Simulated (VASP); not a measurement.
# CdO (Fm-3m) in VASP: settings compared, part 2 of 2

VASP 6.6.1. The steps go on from the part before.

## 3. Single point, LDA (11.94 Å³/atom)

This run uses another cell than the first one, of 11.94 Å³/atom.

Input file INCAR:

```
SYSTEM = CdO
ALGO = Normal ; EDIFF = 1E-6
ENCUT = 700 ; GGA_COMPAT = .False.
ISIF = 2 ; ISMEAR = 0
LASPH = .True. ; LCHARG = .True.
LELF = .True. ; LREAL = .False.
LVHAR = .True. ; LWAVE = .False.
NBANDS = 20 ; NELM = 120
PREC = Accurate ; SIGMA = 0.05
```

Input file KPOINTS:

```
k-points
0
Gamma
  8 8 8
  0 0 0
```

Input file POSCAR:

```
CdO
1.0
    0.0000000000      2.2856343355      2.2856343355
    2.2856343355      0.0000000000      2.2856343355
    2.2856343355      2.2856343355      0.0000000000
Cd O
1 1
Direct
    0.0000000000      0.0000000000      0.0000000000
    0.5000000000      0.5000000000      0.5000000000
```

Potentials or basis: VASP PAW LDA potentials, release 64 (Cd_sv_GW, O).

The run is started by

```bash
$ cat potpaw_LDA.64/Cd_sv_GW/POTCAR potpaw_LDA.64/O/POTCAR > POTCAR
$ mpirun -np 1 vasp_std > vasp.out
```

OUTCAR:

```text
SYSTEM = CdO
   EDIFF = 1E-6
   ENCUT = 700
   ISIF = 2
   ISMEAR = 0
   LASPH = .True.
   LREAL = .False.
   NELM = 120
   PREC = Accurate

 ion  position               nearest neighbor table
   1  0.000  0.000  0.000-   2 2.29   2 2.29   2 2.29   2 2.29   2 2.29   2 2.29
   2  0.500  0.500  0.500-   1 2.29   1 2.29   1 2.29   1 2.29   1 2.29   1 2.29

  LATTYP: Found a face centered cubic cell.
 ALAT       =     4.5712686710

  Lattice vectors:

 A1 = (   0.0000000000,   2.2856343355,   2.2856343355)
 A2 = (   2.2856343355,   0.0000000000,   2.2856343355)
 A3 = (   2.2856343355,   2.2856343355,   0.0000000000)

Analysis of symmetry for initial positions (statically):
=====================================================================
 Subroutine PRICEL returns:
 Original cell was already a primitive cell.

 Routine SETGRP: Setting up the symmetry group for a
 face centered cubic supercell.

 Subroutine GETGRP returns: Found 48 space group operations
 (whereof 48 operations were pure point group operations)
 out of a pool of 48 trial point group operations.

The static configuration has the point symmetry O_h .

Analysis of symmetry for dynamics (positions and initial velocities):
=====================================================================
 Subroutine PRICEL returns:
 Original cell was already a primitive cell.

 Routine SETGRP: Setting up the symmetry group for a
 face centered cubic supercell.

 Subroutine GETGRP returns: Found 48 space group operations
 (whereof 48 operations were pure point group operations)
 out of a pool of 48 trial point group operations.

The dynamic configuration has the point symmetry O_h .

 Subroutine INISYM returns: Found 48 space group operations
 (whereof 48 operations are pure point group operations),
 and found     1 'primitive' translations

----------------------------------------------------------------------------------------

                                     Primitive cell

  volume of cell :      23.8809

  direct lattice vectors                    reciprocal lattice vectors
     0.000000000  2.285634336  2.285634336    -0.218757652  0.218757652  0.218757652
     2.285634336  0.000000000  2.285634336     0.218757652 -0.218757652  0.218757652
     2.285634336  2.285634336  0.000000000     0.218757652  0.218757652 -0.218757652

  length of vectors
     3.232375076  3.232375076  3.232375076     0.378899367  0.378899367  0.378899367

  position of ions in fractional coordinates (direct lattice)
     0.000000000  0.000000000  0.000000000
     0.500000000  0.500000000  0.500000000

  ion indices of the primitive-cell ions
   primitive index   ion index
                 1           1
                 2           2

----------------------------------------------------------------------------------------

 KPOINTS: k-points

Automatic generation of k-mesh.
 Grid dimensions read from file:
 generate k-points for:    8    8    8

 Generating k-lattice:

  Cartesian coordinates                     Fractional coordinates (reciprocal lattice)
    -0.027344706  0.027344706  0.027344706     0.125000000  0.000000000  0.000000000
     0.027344706 -0.027344706  0.027344706     0.000000000  0.125000000  0.000000000
     0.027344706  0.027344706 -0.027344706     0.000000000  0.000000000  0.125000000

  Length of vectors
     0.047362421  0.047362421  0.047362421

  Shift w.r.t. Gamma in fractional coordinates (k-lattice)
     0.000000000  0.000000000  0.000000000

 Subroutine IBZKPT returns following result:
 ===========================================

 Found     29 irreducible k-points:

 Following reciprocal coordinates:
            Coordinates               Weight
  0.000000  0.000000  0.000000      1.000000
  0.125000  0.000000  0.000000      8.000000
  0.250000  0.000000  0.000000      8.000000
  0.375000  0.000000  0.000000      8.000000
  0.500000  0.000000  0.000000      4.000000
  0.125000  0.125000  0.000000      6.000000
[... 16 lines left out ...]
  0.500000  0.250000  0.125000     48.000000
 -0.375000  0.250000  0.125000     24.000000
 [... further k-points ...]
   k-points           NKPTS =     29   k-points in BZ     NKDIM =     29   number of bands    NBANDS=     20
   number of dos      NEDOS =    301   number of ions     NIONS =      2
   total plane-waves  NPLWV =  21952
   dimension x,y,z NGX =    28 NGY =   28 NGZ =   28
   dimension x,y,z NGXF=    56 NGYF=   56 NGZF=   56
   ions per type =               1   1
   NGX,Y,Z   is equivalent  to a cutoff of  14.40, 14.40, 14.40 a.u.
   NGXF,Y,Z  is equivalent  to a cutoff of  28.80, 28.80, 28.80 a.u.
 SYSTEM =  CdO
   PREC   = accura    normal or accurate (medium, high low for compatibility)
   ISTART =      0    job   : 0-new  1-cont  2-samecut
   ICHARG =      2    charge: 1-file 2-atom 10-const
   ISPIN  =      1    spin polarized calculation?
   LNONCOLLINEAR =      F non collinear calculations
   LSORBIT =      F    spin-orbit coupling
   LASPH  =      T    aspherical Exc in radial PAW
   ENCUT  =  700.0 eV  51.45 Ry    7.17 a.u.   6.97  6.97  6.97*2*pi/ulx,y,z
   NELM   =    120;   NELMIN=  2; NELMDL= -5     # of ELM steps
   EDIFF  = 0.1E-05   stopping-criterion for ELM
   LREAL  =      F    real-space projection
   EDIFFG = 0.1E-04   stopping-criterion for IOM
   NSW    =      0    number of steps for IOM
   IBRION =     -1    ionic relax: 0-MD 1-quasi-New 2-CG
   NFREE  =      0    steps in history (QN), initial steepest desc. (CG)
   ISIF   =      2    stress and relaxation
   ISYM   =      2    0-nonsym 1-usesym 2-fastsym
   POTIM  = 0.5000    time-step for ionic-motion
   TEBEG  =    0.0;   TEEND  =   0.0 temperature during run
   PSTRESS=    0.0 pullay stress
   NELECT =      26.0000    total number of electrons
   NUPDOWN=      -1.0000    fix difference up-down
   EMIN   =  10.00;   EMAX   =-10.00  energy-range for DOS
   EFERMI =   0.00;   METHOD = LEGACY
   ISMEAR =     0;   SIGMA  =   0.05  broadening in eV -4-tet -1-fermi 0-gaus
   EFERMI_NEDOS =   21; number of points for ismear=-14 and -15
   IALGO  =     38    algorithm
   IMIX   =      4    mixing-type and parameters
     AMIX     =   0.40;   BMIX     =  1.00
     AMIX_MAG =   1.60;   BMIX_MAG =  1.00
  volume/ion in A,a.u.               =      11.94        80.58
  Fermi-wavevector in a.u.,A,eV,Ry     =   1.684157  3.182595 38.591350  2.836384
  Thomas-Fermi vector in A             =   2.767229
   LORBIT       =      0    0 simple, 1 ext, 2 COOP (PROOUT), +10 PAW based schemes
   GGA     = CA    functional components
   LHFCALC =     F    Hartree Fock is set to
   AEXX    =    0.0000 exact exchange contribution
   IVDW    =     0    specifies the selected vdW correction
   LEPSILON=     F    determine dielectric tensor
   LRPA    =     F    only Hartree local field effects (RPA)
 non-spin polarized calculation
 Gauss-broadening in eV      SIGMA  =   0.05
  energy-cutoff  :      700.00
  volume of cell :       23.88
 maximum number of plane-waves:      1018
   NGX = 13   NGY = 13   NGZ = 13

 number of electron      26.0000002 magnetization

 Free energy of the ion-electron system (eV)
  ---------------------------------------------------
  ext. energy  EPLUGINS =         0.00000000
  ---------------------------------------------------
  free energy    TOTEN  =        -9.39774440 eV

  energy without entropy =       -9.39750874  energy(sigma->0) =       -9.39762657

 E-fermi :   5.7901     XC(G=0): -12.9366

 val. band max:        5.7488031191   @ k =   0.5000   0.0000   0.0000
 cond. band min:       6.7577169889   @ k =   0.1250   0.0000   0.0000
 fundamental gap:      1.0089138698
 Fermi energy:         5.7900676555

 k-point     1 :       0.0000    0.0000    0.0000
  band No.  band energies     occupation
      1     -94.1215      2.00000
      2     -55.5290      2.00000
      3     -55.5290      2.00000
      4     -55.5290      2.00000
      5     -12.0561      2.00000
      6      -1.1403      2.00000
[... 12 lines left out ...]
     19      24.8481      0.00000
     20      24.8481      0.00000

 k-point     2 :       0.1250    0.0000    0.0000
  band No.  band energies     occupation
      1     -94.1213      2.00000
      2     -55.5328      2.00000
      3     -55.5295      2.00000
      4     -55.5295      2.00000
      5     -11.9206      2.00000
      6      -1.2389      2.00000
[... 498 lines left out ...]
 k-point    24 :      -0.3750    0.2500    0.1250
  band No.  band energies     occupation
      1     -94.1196      2.00000
      2     -55.5517      2.00000
      3     -55.5397      2.00000
      4     -55.5352      2.00000
      5     -11.0610      2.00000
      6      -2.0368      2.00000
[... 12 lines left out ...]
     19      25.6923      0.00000
     20      28.8618      0.00000

 [... further k-points ...]
[... 5 lines left out ...]
  --------------------------------------------------------------------------------------
  -------------------------------------------------------------------------------------
  Total        1.1369514      1.1369514      1.1369514      0.0000000      0.0000000      0.0000000
  in kB       76.2785184     76.2785184     76.2785184      0.0000000      0.0000000      0.0000000
  external PRESSURE =      76.2785184 kB  Pullay stress =       0.0000000 kB

 VOLUME and BASIS-vectors are now :
 -----------------------------------------------------------------------------
  energy-cutoff  :      700.00
  volume of cell :       23.88
      direct lattice vectors                 reciprocal lattice vectors
     0.000000000  2.285634336  2.285634336    -0.218757652  0.218757652  0.218757652
     2.285634336  0.000000000  2.285634336     0.218757652 -0.218757652  0.218757652
     2.285634336  2.285634336  0.000000000     0.218757652  0.218757652 -0.218757652

 POSITION                                       TOTAL-FORCE (eV/Angst)
 -----------------------------------------------------------------------------------
      0.00000      0.00000      0.00000         0.000000     -0.000000      0.000000
      2.28563      2.28563      2.28563        -0.000000      0.000000     -0.000000
 -----------------------------------------------------------------------------------
    total drift:                                0.000000      0.000000      0.000000

  FREE ENERGIE OF THE ION-ELECTRON SYSTEM (eV)
  ---------------------------------------------------
  free  energy   TOTEN  =        -9.3977443978 eV

  energy  without entropy=       -9.3975087424  energy(sigma->0) =       -9.39762657
```

stdout:

```text
POSCAR found type information on POSCAR CdO
 POSCAR found :  2 types and       2 ions
 scaLAPACK will be used
 LDA part: xc-table for (Slater(with rela. corr.)+CA(PZ))
 , standard interpolation
 POSCAR, INCAR and KPOINTS ok, starting setup
 FFT: planning ... GRIDC
 FFT: planning ... GRID_SOFT
 FFT: planning ... GRID
 WAVECAR not read
 entering main loop
```

Run time: 16 s. Hardware: 1 thread of AMD EPYC 7R13 (Zen 3), shared host; peak memory 0.14 GiB.

What came out:

```yaml
Free_energy: -9.3977 eV
Pressure: 7.6 GPa
Band_gap_on_the_k_mesh: zero (bands 13 and 14 overlap by 0.33 eV)
```

Levels at points of the mesh, in eV from the Fermi level:
```csv
k point,band 10,band 11,band 12,band 13,band 14,band 15,band 16,band 17
"(0.00, 0.00, 0.00)",-6.57,-1.81,-1.81,-1.81,-0.37,14.28,17.40,17.40
"(0.50, 0.00, 0.00)",-6.24,-4.09,-0.04,-0.04,4.24,7.70,11.95,11.95
"(0.50, 0.50, 0.00)",-5.59,-5.11,-2.88,-2.88,3.97,8.63,11.37,13.71
```

Caveat: the cell stands under pressure; semilocal functionals underestimate gaps, and a narrow one can read as zero.

## 4. Single point, BLYP

This run uses another cell than the first one, of 12.95 Å³/atom.

Input file INCAR:

```
SYSTEM = CdO
  AGGAC = 1.0
  AGGAX = 1.0
  ALDAC = 0.0
  ALDAX = 1.0
  ALGO = Normal
  EDIFF = 1E-6
  ENCUT = 700
  GGA = B5
  GGA_COMPAT = .FALSE.
  ISIF = 2
  ISMEAR = 0
  LASPH = .TRUE.
  LCHARG = .FALSE.
  LREAL = .FALSE.
  LWAVE = .FALSE.
  NBANDS = 20
  NELM = 120
  PREC = Accurate
  SIGMA = 0.05
```

Input file KPOINTS:

```
k-points
0
G
  8 8 8
  0 0 0
```

Input file POSCAR:

```
CdO
1.0
    0.0000000000      2.3481500455      2.3481500455
    2.3481500455      0.0000000000      2.3481500455
    2.3481500455      2.3481500455      0.0000000000
Cd O
1 1
Direct
    0.0000000000      0.0000000000      0.0000000000
    0.5000000000      0.5000000000      0.5000000000
```

Potentials or basis: VASP PAW PBE potentials, release 64 (Cd_sv_GW, O).

The run is started by

```bash
$ cat potpaw_PBE.64/Cd_sv_GW/POTCAR potpaw_PBE.64/O/POTCAR > POTCAR
$ mpirun -np 1 vasp_std > vasp.out
```

OUTCAR:

```text
SYSTEM = CdO
   EDIFF = 1E-6
   ENCUT = 700
   GGA = B5
   ISIF = 2
   ISMEAR = 0
   LASPH = .TRUE.
   LREAL = .FALSE.
   NELM = 120
   PREC = Accurate

 ion  position               nearest neighbor table
   1  0.000  0.000  0.000-
   2  0.500  0.500  0.500-

  LATTYP: Found a face centered cubic cell.
 ALAT       =     4.6963000910

  Lattice vectors:

 A1 = (   0.0000000000,   2.3481500455,   2.3481500455)
 A2 = (   2.3481500455,   0.0000000000,   2.3481500455)
 A3 = (   2.3481500455,   2.3481500455,   0.0000000000)
[... 186 lines left out ...]
      2     -56.0243      2.00000
      3     -56.0243      2.00000
      4     -56.0243      2.00000
      5     -11.8747      2.00000
      6      -1.3946      2.00000
[... 541 lines left out ...]
     19      25.0124      0.00000
     20      28.1438      0.00000

 [... further k-points ...]
[... 5 lines left out ...]
  --------------------------------------------------------------------------------------
  -------------------------------------------------------------------------------------
  Total        1.9372524      1.9372524      1.9372524      0.0000000      0.0000000      0.0000000
  in kB      119.8641386    119.8641386    119.8641386      0.0000000      0.0000000      0.0000000
  external PRESSURE =     119.8641386 kB  Pullay stress =       0.0000000 kB

 VOLUME and BASIS-vectors are now :
 -----------------------------------------------------------------------------
  energy-cutoff  :      700.00
  volume of cell :       25.89
      direct lattice vectors                 reciprocal lattice vectors
     0.000000000  2.348150046  2.348150046    -0.212933582  0.212933582  0.212933582
     2.348150046  0.000000000  2.348150046     0.212933582 -0.212933582  0.212933582
     2.348150046  2.348150046  0.000000000     0.212933582  0.212933582 -0.212933582

 POSITION                                       TOTAL-FORCE (eV/Angst)
 -----------------------------------------------------------------------------------
      0.00000      0.00000      0.00000         0.000000      0.000000      0.000000
      2.34815      2.34815      2.34815         0.000000     -0.000000     -0.000000
 -----------------------------------------------------------------------------------
    total drift:                                0.000000      0.000000      0.000000

  FREE ENERGIE OF THE ION-ELECTRON SYSTEM (eV)
  ---------------------------------------------------
  free  energy   TOTEN  =        -6.9858557884 eV

  energy  without entropy=       -6.9856105782  energy(sigma->0) =       -6.98573318
```

Wall time 42 s (1 thread of Intel Xeon Platinum 8259CL at 2.50GHz (Skylake/Cascade Lake), shared host); peak memory 0.19 GiB.

Results:

```yaml
Free_energy: -6.9859 eV
Pressure: 12.0 GPa
Band_gap_on_the_k_mesh: zero (bands 13 and 14 overlap by 0.25 eV)
```

Levels at points of the mesh, in eV from the Fermi level:
| k point | band 11 | band 12 | band 13 | band 14 | band 15 | band 16 |
| --- | --- | --- | --- | --- | --- | --- |
| (0.00, 0.00, 0.00) | -1.40 | -1.40 | -1.40 | -0.29 | 15.03 | 17.27 |
| (0.50, 0.00, 0.00) | -3.85 | -0.04 | -0.04 | 4.68 | 7.28 | 11.92 |
| (0.50, 0.50, 0.00) | -4.26 | -2.33 | -2.33 | 3.83 | 8.67 | 11.64 |

Caveat: the cell stands under pressure; semilocal functionals underestimate gaps, and a narrow one can read as zero; the PAW data sets were made with another functional, which shifts forces and pressure a little.

## 5. Single point, r2SCAN (12.51 Å³/atom)

This run uses another cell than the first one, of 12.51 Å³/atom.

Input file POSCAR:

```
CdO
1.0
    0.0000000000      2.3211479198      2.3211479198
    2.3211479198      0.0000000000      2.3211479198
    2.3211479198      2.3211479198      0.0000000000
Cd O
1 1
Direct
    0.0000000000      0.0000000000      0.0000000000
    0.5000000000      0.5000000000      0.5000000000
```

Input file INCAR.step1:

```
PREC = Accurate
ENCUT = 770
ISMEAR = 0
SIGMA = 0.05
LREAL = False
LASPH = True
NELM = 120
NBANDS = 20
GGA = PE
ALGO = Normal
EDIFF = 1E-5
LWAVE = True
LCHARG = False
GGA_COMPAT = False
```

Input file INCAR.step2:

```
PREC = Accurate
ENCUT = 770
EDIFF = 1E-6
ISMEAR = 0
SIGMA = 0.05
LREAL = False
LASPH = True
NELM = 120
ALGO = Normal
ISIF = 2
LWAVE = False
LCHARG = False
METAGGA = R2SCAN
LMIXTAU = True
NBANDS = 20
ISTART = 1
GGA_COMPAT = False
```

Input file KPOINTS:

```
Automatic mesh
0
Gamma
  8 8 8
```

The run is started by

```bash
$ cat potpaw_PBE.64/Cd_sv_GW/POTCAR potpaw_PBE.64/O/POTCAR > POTCAR
$ cp INCAR.step1 INCAR
$ mpirun -np 1 vasp_std > vasp.out
$ cp INCAR.step2 INCAR
$ mpirun -np 1 vasp_std > vasp.out
```

It took 2.1 min on 1 thread of Intel Xeon Platinum 8259CL at 2.50GHz (Skylake/Cascade Lake), shared host; peak memory 0.2 GiB.

Results (log left out):

```yaml
Free_energy: -28.6522 eV
Pressure: 6.3 GPa
Band_gap_on_the_k_mesh: 0.19 eV (least direct gap 1.72 eV)
```

Levels at points of the mesh, in eV from the valence-band top:
```tsv
k point	band 10	band 11	band 12	band 13	band 14	band 15	band 16	band 17
(0.00, 0.00, 0.00)	-6.64	-1.53	-1.53	-1.53	0.19	15.25	18.08	18.08
(0.50, 0.00, 0.00)	-6.39	-3.93	0.00	0.00	5.09	8.33	12.93	12.93
(0.50, 0.50, 0.00)	-5.87	-4.58	-2.53	-2.53	4.78	9.46	11.97	14.64
```

Caveat: the cell stands under pressure; semilocal functionals underestimate gaps, and a narrow one can read as zero; the PAW data sets were made with another functional, which shifts forces and pressure a little. A k mesh can miss the band edges.

## 6. Single point, BLYP (13.99 Å³/atom)

This run uses another cell than the first one, of 13.99 Å³/atom.

Input file INCAR:

```
SYSTEM = CdO
PREC = Accurate
ENCUT = 700
EDIFF = 1E-6
ISMEAR = 0
SIGMA = 0.05
LREAL = .FALSE.
LASPH = .TRUE.
NELM = 120
ALGO = Normal
ISIF = 2
LWAVE = .FALSE.
LCHARG = .FALSE.
GGA = B5
ALDAX = 1.0
AGGAX = 1.0
AGGAC = 1.0
ALDAC = 0.0
NBANDS = 20
GGA_COMPAT = .FALSE.
```

Input file KPOINTS:

```
regular mesh
0
G
  8 8 8
  0 0 0
```

Input file POSCAR:

```
CdO
1.0
    0.0000000000      2.4095335969      2.4095335969
    2.4095335969      0.0000000000      2.4095335969
    2.4095335969      2.4095335969      0.0000000000
Cd O
1 1
Direct
    0.0000000000      0.0000000000      0.0000000000
    0.5000000000      0.5000000000      0.5000000000
```

Potentials or basis: VASP PAW PBE potentials, release 64 (Cd_sv_GW, O).

The run is started by

```bash
$ cat potpaw_PBE.64/Cd_sv_GW/POTCAR potpaw_PBE.64/O/POTCAR > POTCAR
$ mpirun -np 1 vasp_std > vasp.out
```

It took 32 s on 1 thread of Intel Xeon Platinum 8488C (Sapphire Rapids), shared host; peak memory 0.19 GiB.

It converged, with:

```
Free energy            : -7.0687 eV
Pressure               : 0.9 GPa
Band gap on the k mesh : zero (bands 13 and 14 overlap by 0.42 eV)
```

Levels at points of the mesh, in eV from the Fermi level:
```tsv
k point	band 11	band 12	band 13	band 14	band 15	band 16
(0.00, 0.00, 0.00)	-1.12	-1.12	-1.12	-0.46	14.96	16.73
(0.50, 0.00, 0.00)	-3.66	-0.04	-0.04	4.61	6.72	11.51
(0.50, 0.50, 0.00)	-3.74	-1.98	-1.98	3.48	8.34	11.35
```

Caveat: semilocal functionals underestimate gaps, and a narrow one can read as zero; the PAW data sets were made with another functional, which shifts forces and pressure a little.

## 7. Overview

```csv
level,potentials or basis,cell,cutoff (eV),gap on the mesh (eV),pressure (GPa)
r2SCAN+rVV10,"VASP PAW PBE potentials, release 64 (Cd_sv_GW, O)","a = 3.270 Å, angles 60.0°, 2 atoms",770,0.18,6.6
LDA,"VASP PAW LDA potentials, release 64 (Cd_sv_GW, O)","a = 3.232 Å, angles 60.0°, 2 atoms",700,none,7.6
BLYP,"VASP PAW PBE potentials, release 64 (Cd_sv_GW, O)","a = 3.321 Å, angles 60.0°, 2 atoms",700,none,12.0
r2SCAN,"VASP PAW PBE potentials, release 64 (Cd_sv_GW, O)","a = 3.283 Å, angles 60.0°, 2 atoms",770,0.19,6.3
BLYP,"VASP PAW PBE potentials, release 64 (Cd_sv_GW, O)","a = 3.408 Å, angles 60.0°, 2 atoms",700,none,0.9
```

Alike in all rows: task single point; no spin polarisation; k mesh 8 × 8 × 8; smearing gaussian 0.05 eV.

Caveats: semilocal functionals underestimate gaps, and a narrow one can read as zero; the cell stands under pressure (at least some runs); the PAW data sets were made with another functional, which shifts forces and pressure a little (at least some runs).

Total energies depend on the potentials used, so only differences within one code and one set of settings carry meaning.

The gap in the log of VASP goes by the Fermi energy; the results here count the filled bands.